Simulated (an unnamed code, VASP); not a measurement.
One calculation of Si, two programs

```
Si
1.0
     3.82120    0.00000    0.00000
    -1.91060    3.30925    0.00000
     0.00000    0.00000    6.27754
Si
4
Cartesian
  0.0000 2.2062 -0.0025
  1.9106 1.1031 3.1362
  0.0000 2.2062 2.3503
  1.9106 1.1031 5.4891
```

Change from the starting cell: strained cell.

Alike in both runs: task relaxation of the atoms; functional LDA; k mesh 9 × 9 × 6; occupations gaussian, width 0.02 eV; no spin polarisation.

|  | VASP | unnamed code |
| --- | --- | --- |
| version | VASP 6.6.1 | unnamed code |
| potentials or method | VASP PAW LDA potentials, release 64 (Si), cutoff 520 eV | scalar-relativistic, plane waves, PAW |
| valence electrons in the cell | 16 | 16 |

```tsv
	VASP	unnamed code	unnamed code less VASP
gap on the k mesh at the Fermi level, each at its own relaxed structure (eV)	0.31	0.31	+0.003
```

LDA's correlation is that of Perdew and Zunger in VASP and of Perdew and Wang (1992) in the unnamed code. The unnamed code's warnings: stress scf threshold loose.

Run times:

- unnamed code: 1.2 s of wall time on 4 threads of an Intel Xeon Platinum 8488C (Sapphire Rapids), started by `dft run input.yaml --threads 4 --pin off --max-ram 10240MiB --backend cpu --events-out ev --progress --plain --runs-dir out`.

Each run was timed once on a shared host, so it is rough. The unnamed code's time covers its whole relaxation, of 2 steps. The unnamed code was a development build.
